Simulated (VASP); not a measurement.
A run of VASP 6.6.1:

File INCAR:

```
SYSTEM = Zn
  PREC = Accurate
  ENCUT = 600
  EDIFF = 1E-6
  ISMEAR = -1
  SIGMA = 0.05
  LREAL = .False.
  LASPH = .True.
  NELM = 80
  ALGO = Normal
  ISIF = 3
  LWAVE = .False.
  LCHARG = .False.
  GGA = PE
  IBRION = 2
  NSW = 60
  EDIFFG = -0.005
  PSTRESS = 4900.0
```

File KPOINTS:

```
Automatic mesh
0
Gamma
  21 21 11
  0 0 0
```

Contents of POSCAR:

```
Zn
1.0
    2.1029546449      0.0000000000      0.0000000000
   -1.0514773224      1.8212121454      0.0000000000
    0.0000000000      0.0000000000      3.4067865247
Zn
2
Direct
    0.3333333333      0.6666666667      0.2500000000
    0.6666666667      0.3333333333      0.7500000000
```

Potentials or basis: VASP PAW PBE potentials, release 64 (Zn).

Launch:

```console
$ cat potpaw_PBE.64/Zn/POTCAR > POTCAR
$ mpirun -np 1 vasp_std > vasp.out
```

Hardware: 1 thread of Intel(R) Xeon(R) 6975P-C (Granite Rapids), with other jobs on the host.

**Question.** Estimate the wall time of this run.

**Answer.** Wall time 2.3 min on 1 thread of Intel(R) Xeon(R) 6975P-C (Granite Rapids), on a shared host, peak memory 0.18 GiB. Counts: scf iterations 57, k points 288, ion steps 10.
